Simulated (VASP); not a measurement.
Input of a VASP 6.6.1 run:

INCAR

```
  PREC = Accurate
  ENCUT = 600
  EDIFF = 1E-6
  ISMEAR = 0
  SIGMA = 0.1
  LREAL = F
  LASPH = T
  NELM = 80
  ALGO = Normal
  ISIF = 3
  LWAVE = F
  LCHARG = F
  GGA = PE
  IBRION = 2
  NSW = 90
  EDIFFG = -0.04
```

KPOINTS

```
Automatic mesh
0
Gamma
  6 6 6
```

POSCAR

```
AlB2As3
1.0
   -2.2531583207      2.2531583207      4.4488958498
    2.2531583207     -2.2531583207      4.4488958498
    2.2531583207      2.2531583207     -4.4488958498
Al B As
1 2 3
Direct
    0.0000000000      0.0000000000      0.0000000000
    0.5000000000      0.0000000000      0.5000000000
    0.0000000000      0.5000000000      0.5000000000
    0.7500000000      0.2500000000      0.5000000000
    0.2500000000      0.7500000000      0.5000000000
    0.5000000000      0.5000000000      0.0000000000
```

Potentials or basis: VASP PAW PBE potentials, release 64 (Al, B, As).

The run is started by

```bash
$ cat potpaw_PBE.64/Al/POTCAR potpaw_PBE.64/B/POTCAR potpaw_PBE.64/As/POTCAR > POTCAR
$ mpirun -np 1 vasp_std > vasp.out
```

Problem. Predict the relaxed cell.

Solution. a = 5.434 Å, b = 5.434 Å, c = 5.434 Å, α = 130.40°, β = 130.40°, γ = 72.76°.

Problem. Predict the space group after relaxing (to 0.1 Å).

Solution. I4/mmm (No. 139).

Final structure:
```cif
data_structure
_symmetry_space_group_name_H-M 'P 1'
_symmetry_Int_Tables_number 1
_cell_length_a 5.4337
_cell_length_b 5.4337
_cell_length_c 5.4337
_cell_angle_alpha 130.403
_cell_angle_beta 130.403
_cell_angle_gamma 72.764
_cell_volume 90.89
loop_
_atom_site_label
_atom_site_type_symbol
_atom_site_fract_x
_atom_site_fract_y
_atom_site_fract_z
_atom_site_occupancy
Al1 Al 0.00000 0.00000 0.00000 1
B1 B 0.50000 0.00000 0.50000 1
B2 B 0.00000 0.50000 0.50000 1
As1 As 0.75000 0.25000 0.50000 1
As2 As 0.25000 0.75000 0.50000 1
As3 As 0.50000 0.50000 0.00000 1
```

Timing: the PBE cell relaxation behind this (6 atoms in its input) took 2.3 min (wall time) on one MPI rank of AMD EPYC 9R45 (Zen 5). The host was shared with other jobs, which can slow a run.
